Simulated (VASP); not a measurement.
Au, 1 atom in the cell. Symmetry: P6/mmm, No. 191, hexagonal system. Conventional cell: a = 2.328 Å, b = 2.328 Å, c = 2.246 Å, α = 90.00°, β = 90.00°, γ = 120.00°. Within 3.0 Å of Au (site symmetry 6/mmm) lie 8 Au at 2.25 to 2.33 Å. This isn't the form of Au at room conditions, which is fcc.

```yaml
Program: VASP 6.6.1
Task: single point
Functional: PBEsol
Potentials_or_basis: VASP PAW PBE potentials, release 64 (Au)
Cutoff: 500 eV
k_mesh: 19 × 19 × 17
Occupations: fermi-dirac, width 0.08 eV
Spin: no spin polarisation
Dipole_correction: no
Further_INCAR_settings: ALGO = Normal; EDIFF = 1e-06; NBANDS = 12
```

Potentials or basis: VASP PAW PBE potentials, release 64 (Au).

Launch:

```sh
$ cat potpaw_PBE.64/Au/POTCAR > POTCAR
$ mpirun -np 1 vasp_std > vasp.out
```

Hardware: 1 thread of Intel Xeon 8481C (shared host).

**Question.** How long does it take, and how much memory?

**Answer.** Wall time 27 s on 1 thread of Intel Xeon 8481C, on a shared host, peak memory 0.16 GiB. Counts: scf iterations 11, k points 360.
